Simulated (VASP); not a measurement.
Runs of VASP 6.6.1 on GaCo. The structure is that of space group P4/mmm (No. 123), or close to it. The cells are those of the table. 

```tsv
cell	further INCAR settings	gap on the mesh (eV)	pressure (GPa)
a = 2.998, b = 2.998, c = 2.652 Å, 2 atoms	ALGO = Fast; EDIFF = 1e-06; NBANDS = 18	none	-5.8
a = 2.768, b = 2.768, c = 3.114 Å, 2 atoms	ALGO = Fast; EDIFF = 1e-06; NBANDS = 18	none	-6.8
a = 3.114, b = 3.114, c = 2.652 Å, 2 atoms	ALGO = Fast; EDIFF = 1e-06; NBANDS = 18	none	(a)
a = 3.114, b = 3.114, c = 2.768 Å, 2 atoms	ALGO = Fast; EDIFF = 1e-07; NBANDS = 18	none	-20.8
```

Alike in all rows: task single point; level PBEsol; potentials or basis VASP PAW PBE potentials, release 64 (Ga_d, Co); no spin polarisation; k mesh 16 × 16 × 16; cutoff (eV) 520; smearing gaussian 0.15 eV.

Task: Fill in the values left out.

Result: (a) -15.5.

Caveats: the cell stands under tension; the PAW data sets were made with another functional, which shifts forces and pressure a little; the run has no spin polarisation.

A k mesh can miss the band edges, and the runs leave out spin-orbit coupling on Ga.

A gap of «none» marks levels without a gap at the run's occupations.

Timing: 4 timed runs behind this (PBEsol single point; inputs of 2 atoms) took 2.1 to 2.9 min of wall time each, on one MPI rank of AMD EPYC 7R13 (Zen 3). Launch command: `mpirun -np 1 vasp_std > vasp.out`. The hosts were shared with other jobs, which can slow a run.
